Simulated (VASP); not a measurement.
Co:

```xyz
1
Lattice="-1.4146 1.3929 1.3922 1.4430 -1.3751 1.4028 1.4113 1.3718 -1.3744" Properties=species:S:1:pos:R:3 pbc="T T T"
Co    0.0000    0.0000    0.0000
```

Base run:

```yaml
Program: VASP 6.6.1
Functional: PBE
Potentials_or_basis: VASP PAW PBE potentials, release 64 (Co_sv)
Cutoff: 690 eV
k_mesh: 11 × 11 × 11
Occupations: fermi-dirac, width 0.05 eV
Spin: collinear spin, ferromagnetic start
Starting_moments: "[2.5] μB"
Fixed_moment: 2.5 μB
```

Its results: pressure 16.6 GPa; site moments Co +2.37 μB.

Problem. The run is repeated on the same cell with these changes: fixed moment from 2.5 μB to 0.5 μB; moments at the start from [2.5] to [0.5]. What comes out?

Solution. Pressure -10.4 GPa; site moments Co +0.54 μB.

Caveats: the total moment is fixed, so each spin has its own Fermi level and the state may be an excited one; the cell stands under pressure (at least some runs); the stress differs along the axes, from -13 to -7 GPa (at least some runs).

Cost: of two timed runs behind this (PBE single point), the shorter took 2.1 min of wall time and the longer 5.3 min, on one MPI rank of Intel Xeon 6975P-C (Granite Rapids) or Intel Xeon Platinum 8259CL (Skylake/Cascade Lake). Launch command: `mpirun -np 1 vasp_std > vasp.out`. The hosts were shared, so the times are rough.
